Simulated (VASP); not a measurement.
# MgS (Imm2) in VASP: single point with PBEsol

Aim: the single point of MgS with PBEsol.

Program: VASP 6.6.1. These are calculated values, not measurements. Logs are shortened: lines on timing, memory, paths and dates and some standing lists are left out, and cuts for length are marked.

## (1) The cell of the first run

It takes space group Imm2 (No. 44, orthorhombic). Conventional cell: a = 3.843 Å, b = 4.199 Å, c = 5.939 Å, α = 90.00°, β = 90.00°, γ = 90.00°. Within 3.3 Å of Mg (site symmetry mm2) lie 4 S at 2.48 to 2.53 Å. Within 3.3 Å of S (site symmetry mm2) lie 4 Mg at 2.48 to 2.53 Å.

## (2) Single point, PBEsol

File INCAR:

```
SYSTEM = MgS
PREC     = Accurate       ! precision mode
ENCUT    = 600            ! plane-wave cutoff, eV
EDIFF    = 1E-6           ! SCF threshold, eV
ISMEAR   = 0              ! smearing method
SIGMA    = 0.02           ! smearing width, eV
LREAL    = .FALSE.        ! projectors in reciprocal space
LASPH    = .TRUE.         ! aspherical terms in the spheres
NELM     = 120            ! most SCF steps
ALGO     = Normal         ! electronic algorithm
ISIF     = 2              ! what is computed and relaxed
LWAVE    = .FALSE.        ! write WAVECAR
LCHARG   = .TRUE.         ! write CHGCAR
GGA      = PS             ! functional
LELF     = .TRUE.         ! ELF
LVHAR    = .TRUE.       
NBANDS   = 16             ! bands
GGA_COMPAT= .FALSE.
```

File KPOINTS:

```
regular mesh
0
G
  6 4 6
  0 0 0
```

File POSCAR:

```
MgS
1.0
    4.1992489622      0.0000000000      0.0000000000
    0.0000000000      5.9386348066      0.0000000000
    0.0000000000      0.0000000000      3.8428122411
Mg S
2 2
Direct
    0.0000000000      0.0066853685      0.0000000000
    0.5000000000      0.5066853685      0.5000000000
    0.5000000000      0.2433146315      0.0000000000
    0.0000000000      0.7433146315      0.5000000000
```

Potentials or basis: VASP PAW PBE potentials, release 64 (Mg, S).

Launch:

```bash
> cat potpaw_PBE.64/Mg/POTCAR potpaw_PBE.64/S/POTCAR > POTCAR
> mpirun -np 1 vasp_std > vasp.out
```

OUTCAR:

```text
SYSTEM = MgS
   PREC = Accurate
   ENCUT = 600
   EDIFF = 1E-6
   ISMEAR = 0
   LREAL = .FALSE.
   LASPH = .TRUE.
   NELM = 120
   ISIF = 2
   GGA = PS

 ion  position               nearest neighbor table
   1  0.000  0.007  0.000-   4 2.48   4 2.48   3 2.53   3 2.53
   2  0.500  0.507  0.500-   3 2.48   3 2.48   4 2.53   4 2.53
   3  0.500  0.243  0.000-   2 2.48   2 2.48   1 2.53   1 2.53
   4  0.000  0.743  0.500-   1 2.48   1 2.48   2 2.53   2 2.53

  LATTYP: Found a simple orthorhombic cell.
 ALAT       =     3.8428122411
 B/A-ratio  =     1.0927541339
 C/A-ratio  =     1.5453877093

  Lattice vectors:

 A1 = (   0.0000000000,   0.0000000000,   3.8428122411)
 A2 = (   4.1992489622,   0.0000000000,   0.0000000000)
 A3 = (   0.0000000000,   5.9386348066,   0.0000000000)

Analysis of symmetry for initial positions (statically):
=====================================================================
 Subroutine PRICEL returns following result:

  LATTYP: Found a body centered orthorhombic cell.
 ALAT       =     3.8428122411
 B/A-ratio  =     1.0927541339
 C/A-ratio  =     1.5453877093

  Lattice vectors:

 A1 = (  -2.0996244811,  -2.9693174033,  -1.9214061205)
 A2 = (   2.0996244811,  -2.9693174033,   1.9214061205)
 A3 = (  -2.0996244811,   2.9693174033,   1.9214061205)

   2 primitive cells build up your supercell.

 Routine SETGRP: Setting up the symmetry group for a
 simple orthorhombic supercell.

 Subroutine GETGRP returns: Found  4 space group operations
 (whereof  4 operations were pure point group operations)
 out of a pool of  8 trial point group operations.

The static configuration has the point symmetry C_2v.

Analysis of symmetry for dynamics (positions and initial velocities):
=====================================================================
 Subroutine PRICEL returns following result:

  LATTYP: Found a body centered orthorhombic cell.
 ALAT       =     3.8428122411
 B/A-ratio  =     1.0927541339
 C/A-ratio  =     1.5453877093

  Lattice vectors:

 A1 = (  -2.0996244811,  -2.9693174033,  -1.9214061205)
 A2 = (   2.0996244811,  -2.9693174033,   1.9214061205)
 A3 = (  -2.0996244811,   2.9693174033,   1.9214061205)

   2 primitive cells build up your supercell.

 Routine SETGRP: Setting up the symmetry group for a
 simple orthorhombic supercell.

 Subroutine GETGRP returns: Found  4 space group operations
 (whereof  4 operations were pure point group operations)
 out of a pool of  8 trial point group operations.

The dynamic configuration has the point symmetry C_2v.

 Subroutine INISYM returns: Found  4 space group operations
 (whereof  4 operations are pure point group operations),
 and found     2 'primitive' translations

----------------------------------------------------------------------------------------

                                     Primitive cell

  volume of cell :      47.9157

  direct lattice vectors                    reciprocal lattice vectors
    -2.099624481 -2.969317403 -1.921406121    -0.238137822 -0.168388869  0.000000000
     2.099624481 -2.969317403  1.921406121    -0.000000000 -0.168388869  0.260226089
    -2.099624481  2.969317403  1.921406121    -0.238137822  0.000000000  0.260226089

  length of vectors
     4.113036626  4.113036626  4.113036626     0.291658076  0.309955527  0.352742455

  position of ions in fractional coordinates (direct lattice)
     0.993314631  0.993314631  0.000000000
     0.256685369  0.756685369  0.500000000

  ion indices of the primitive-cell ions
   primitive index   ion index
                 1           1
                 2           3

----------------------------------------------------------------------------------------

 KPOINTS: regular mesh

Automatic generation of k-mesh.
 Grid dimensions read from file:
 generate k-points for:    6    4    6

 Generating k-lattice:

  Cartesian coordinates                     Fractional coordinates (reciprocal lattice)
     0.039689637  0.000000000  0.000000000     0.166666667  0.000000000  0.000000000
     0.000000000  0.042097217  0.000000000     0.000000000  0.250000000  0.000000000
     0.000000000  0.000000000  0.043371015     0.000000000  0.000000000  0.166666667

  Length of vectors
     0.039689637  0.042097217  0.043371015

  Shift w.r.t. Gamma in fractional coordinates (k-lattice)
     0.000000000  0.000000000  0.000000000

 Subroutine IBZKPT returns following result:
 ===========================================

 Found     48 irreducible k-points:

 Following reciprocal coordinates:
            Coordinates               Weight
  0.000000  0.000000  0.000000      1.000000
  0.166667  0.000000  0.000000      2.000000
  0.333333  0.000000  0.000000      2.000000
  0.500000  0.000000  0.000000      1.000000
  0.000000  0.250000  0.000000      2.000000
  0.166667  0.250000  0.000000      4.000000
[... 16 lines left out ...]
  0.333333  0.500000  0.166667      4.000000
  0.500000  0.500000  0.166667      2.000000
 [... further k-points ...]
   k-points           NKPTS =     48   k-points in BZ     NKDIM =     48   number of bands    NBANDS=     16
   number of dos      NEDOS =    301   number of ions     NIONS =      4
   total plane-waves  NPLWV =  55296
   dimension x,y,z NGX =    36 NGY =   48 NGZ =   32
   dimension x,y,z NGXF=    72 NGYF=   96 NGZF=   64
   ions per type =               2   2
   NGX,Y,Z   is equivalent  to a cutoff of  14.25, 13.44, 13.84 a.u.
   NGXF,Y,Z  is equivalent  to a cutoff of  28.50, 26.87, 27.69 a.u.
 SYSTEM =  MgS
   PREC   = accura    normal or accurate (medium, high low for compatibility)
   ISTART =      0    job   : 0-new  1-cont  2-samecut
   ICHARG =      2    charge: 1-file 2-atom 10-const
   ISPIN  =      1    spin polarized calculation?
   LNONCOLLINEAR =      F non collinear calculations
   LSORBIT =      F    spin-orbit coupling
   LASPH  =      T    aspherical Exc in radial PAW
   ENCUT  =  600.0 eV  44.10 Ry    6.64 a.u.   8.39 11.86  7.68*2*pi/ulx,y,z
   NELM   =    120;   NELMIN=  2; NELMDL= -5     # of ELM steps
   EDIFF  = 0.1E-05   stopping-criterion for ELM
   LREAL  =      F    real-space projection
   EDIFFG = 0.1E-04   stopping-criterion for IOM
   NSW    =      0    number of steps for IOM
   IBRION =     -1    ionic relax: 0-MD 1-quasi-New 2-CG
   NFREE  =      0    steps in history (QN), initial steepest desc. (CG)
   ISIF   =      2    stress and relaxation
   ISYM   =      2    0-nonsym 1-usesym 2-fastsym
   POTIM  = 0.5000    time-step for ionic-motion
   TEBEG  =    0.0;   TEEND  =   0.0 temperature during run
   PSTRESS=    0.0 pullay stress
   NELECT =      16.0000    total number of electrons
   NUPDOWN=      -1.0000    fix difference up-down
   EMIN   =  10.00;   EMAX   =-10.00  energy-range for DOS
   EFERMI =   0.00;   METHOD = LEGACY
   ISMEAR =     0;   SIGMA  =   0.02  broadening in eV -4-tet -1-fermi 0-gaus
   EFERMI_NEDOS =   21; number of points for ismear=-14 and -15
   IALGO  =     38    algorithm
   IMIX   =      4    mixing-type and parameters
     AMIX     =   0.40;   BMIX     =  1.00
     AMIX_MAG =   1.60;   BMIX_MAG =  1.00
  volume/ion in A,a.u.               =      23.96       161.68
  Fermi-wavevector in a.u.,A,eV,Ry     =   0.901458  1.703509 11.056465  0.812627
  Thomas-Fermi vector in A             =   2.024542
   LORBIT       =      0    0 simple, 1 ext, 2 COOP (PROOUT), +10 PAW based schemes
   GGA     = PS    functional components
   LHFCALC =     F    Hartree Fock is set to
   AEXX    =    0.0000 exact exchange contribution
   IVDW    =     0    specifies the selected vdW correction
   LEPSILON=     F    determine dielectric tensor
   LRPA    =     F    only Hartree local field effects (RPA)
 non-spin polarized calculation
 Gauss-broadening in eV      SIGMA  =   0.02
  energy-cutoff  :      600.00
  volume of cell :       95.83
 maximum number of plane-waves:      3231
 NGX is ok and might be reduce to    36

 number of electron      15.9999998 magnetization

 Free energy of the ion-electron system (eV)
  ---------------------------------------------------
  ext. energy  EPLUGINS =         0.00000000
  ---------------------------------------------------
  free energy    TOTEN  =       -17.69580337 eV

  energy without entropy =      -17.69580337  energy(sigma->0) =      -17.69580337

 E-fermi :   1.0916     XC(G=0):  -8.3733

 val. band max:        1.0102928957   @ k =   0.0000   0.0000   0.0000
 cond. band min:       3.6342944750   @ k =   0.0000   0.0000   0.0000
 fundamental gap:      2.6240015793
 Fermi energy:         1.0915627411

 k-point     1 :       0.0000    0.0000    0.0000
  band No.  band energies     occupation
      1     -10.4059      2.00000
      2      -9.6416      2.00000
      3      -2.1508      2.00000
      4      -0.4990      2.00000
      5       0.2271      2.00000
      6       0.5065      2.00000
[... 8 lines left out ...]
     15      10.8513      0.00000
     16      10.9546      0.00000

 k-point     2 :       0.1667    0.0000    0.0000
  band No.  band energies     occupation
      1     -10.3219      2.00000
      2      -9.6482      2.00000
      3      -2.0094      2.00000
      4      -0.9060      2.00000
      5      -0.1708      2.00000
      6       0.3050      2.00000
[... 8 lines left out ...]
     15      10.1747      0.00000
     16      10.9584      0.00000

 k-point     3 :       0.3333    0.0000    0.0000
  band No.  band energies     occupation
      1     -10.1075      2.00000
      2      -9.7039      2.00000
      3      -1.7591      2.00000
      4      -1.3029      2.00000
      5      -1.1547      2.00000
      6      -0.1199      2.00000
[... 8 lines left out ...]
     15       9.5532      0.00000
     16      10.4678      0.00000
[... 362 lines left out ...]
 k-point    23 :       0.3333    0.5000    0.1667
  band No.  band energies     occupation
      1      -9.8310      2.00000
      2      -9.8310      2.00000
      3      -1.9572      2.00000
      4      -1.9572      2.00000
      5      -0.1486      2.00000
      6      -0.1486      2.00000
[... 8 lines left out ...]
     15       8.9947      0.00000
     16       8.9947      0.00000

 k-point    24 :       0.5000    0.5000    0.1667
  band No.  band energies     occupation
      1      -9.7809      2.00000
      2      -9.7809      2.00000
      3      -2.2102      2.00000
      4      -2.2102      2.00000
      5       0.0894      2.00000
      6       0.0894      2.00000
[... 8 lines left out ...]
     15       9.2499      0.00000
     16       9.2499      0.00000

 [... further k-points ...]

------------------------ aborting loop because EDIFF is reached ----------------------------------------

  FORCE on cell =-STRESS in cart. coord.  units (eV):
  Direction    XX          YY          ZZ          XY          YZ          ZX
  --------------------------------------------------------------------------------------
  -------------------------------------------------------------------------------------
  Total       -3.3131978     -2.5053987     -0.0542239      0.0000000      0.0000000      0.0000000
  in kB      -55.3924461    -41.8870744     -0.9065547      0.0000000      0.0000000      0.0000000
  external PRESSURE =     -32.7286917 kB  Pullay stress =       0.0000000 kB

 VOLUME and BASIS-vectors are now :
 -----------------------------------------------------------------------------
  energy-cutoff  :      600.00
  volume of cell :       95.83
      direct lattice vectors                 reciprocal lattice vectors
     4.199248962  0.000000000  0.000000000     0.238137822  0.000000000  0.000000000
     0.000000000  5.938634807  0.000000000     0.000000000  0.168388869  0.000000000
     0.000000000  0.000000000  3.842812241     0.000000000  0.000000000  0.260226089

 POSITION                                       TOTAL-FORCE (eV/Angst)
 -----------------------------------------------------------------------------------
      0.00000      0.03970      0.00000        -0.000000      0.000194      0.000000
      2.09962      3.00902      1.92141        -0.000000      0.000194      0.000000
      2.09962      1.44496      0.00000         0.000000     -0.000194     -0.000000
      0.00000      4.41427      1.92141         0.000000     -0.000194     -0.000000
 -----------------------------------------------------------------------------------
    total drift:                                0.000000      0.000337     -0.000001

  FREE ENERGIE OF THE ION-ELECTRON SYSTEM (eV)
  ---------------------------------------------------
  free  energy   TOTEN  =       -17.6958033714 eV

  energy  without entropy=      -17.6958033714  energy(sigma->0) =      -17.69580337
```

It took 2.3 min on 1 thread of Intel Xeon 8481C, shared host; peak memory 0.27 GiB.

What came out:

```yaml
Free_energy: -17.6958 eV
Pressure: -3.3 GPa
Band_gap_on_the_k_mesh: 2.62 eV
```

Levels at points of the mesh, in eV from the valence-band top:
```csv
k point,band 5,band 6,band 7,band 8,band 9,band 10,band 11,band 12
"(0.00, 0.00, 0.00)",-0.78,-0.50,-0.42,0.00,2.62,3.35,5.51,6.86
"(0.50, 0.00, 0.00)",-1.81,-1.81,-0.27,-0.27,6.10,6.10,6.29,6.29
"(0.00, 0.50, 0.00)",-1.06,-1.06,-0.42,-0.42,4.35,4.35,6.22,6.22
"(0.50, 0.50, 0.00)",-0.72,-0.72,-0.26,-0.26,4.55,4.55,7.02,7.02
"(0.00, 0.00, 0.50)",-1.66,-1.66,-0.74,-0.74,5.62,5.62,6.06,6.06
"(0.50, 0.00, 0.50)",-1.37,-1.37,-1.36,-1.36,3.38,3.38,5.04,5.04
"(0.00, 0.50, 0.50)",-0.77,-0.77,-0.72,-0.72,4.30,4.30,6.89,6.89
"(0.50, 0.50, 0.50)",-2.03,-2.03,-1.59,-1.59,4.83,4.83,7.02,7.02
```

Caveat: the stress differs along the axes, from -6 to -0 GPa; the PAW data sets were made with another functional, which shifts forces and pressure a little.
